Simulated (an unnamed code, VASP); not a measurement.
Hg2TeF2 in VASP and in the unnamed code

```
CELL_PARAMETERS angstrom
6.88201 0.00000 0.00000
0.00000 8.68581 0.00000
0.00000 0.00000 3.96126
ATOMIC_POSITIONS crystal
Hg 0.23025 0.59445 0.00000
Hg 0.76975 0.40555 0.00000
Hg 0.73025 0.90555 0.00000
Hg 0.26975 0.09445 0.00000
Te 0.50000 0.50000 0.00000
Te 0.00000 0.00000 0.00000
F 0.39222 0.83311 0.50000
F 0.60778 0.16689 0.50000
F 0.89222 0.66689 0.50000
F 0.10778 0.33311 0.50000
```

Change from the starting cell: species swapped into the Cs2HgSe2 type (Pbam, No. 55).

Alike in both runs: task relaxation of cell and atoms; functional PBE; k mesh 2 × 2 × 3; occupations gaussian, width 0.15 eV; no spin polarisation.

```csv
,VASP,unnamed code
version,VASP 6.6.1,unnamed code
potentials or method,"VASP PAW PBE potentials, release 64 (Hg, Te, F), cutoff 600 eV","scalar-relativistic, plane waves, PAW"
valence electrons in the cell,88,140
```

|  | VASP | unnamed code | unnamed code less VASP |
| --- | --- | --- | --- |
| gap on the k mesh at the Fermi level, each at its own relaxed structure (eV) | none | none | - |
| relaxed volume (Å³/atom) | 18.92 | 19.79 | +0.868 |
| relaxed length of the cell vector where the two differ most in proportion (Å) | 8.078 | 8.615 | +0.5365 |

A gap of «none» marks a metal or a gap that the smearing closes. One of these differences is far larger than is usual between the two programs; its cause wasn't traced. VASP's potentials hold 88 valence electrons a cell and the unnamed code's 140, so a difference there can come from the potentials and not from the codes.

The k mesh is coarse, so the values compare programs but aren't converged. Neither program's run includes spin-orbit coupling. Noted on VASP's run: the volume moved by over 15 %.

Cost of the runs:

- unnamed code: 85 s of wall time on 1 thread of an Arm Neoverse V2, started by `dft run input.yaml --threads 1 --pin off --max-ram 2560MiB --backend cpu --events-out ev --progress --plain --runs-dir out`.

Each run was timed once on a host shared with other jobs, which can slow it. The unnamed code's time covers its whole relaxation, of 9 steps. The unnamed code was a development build.
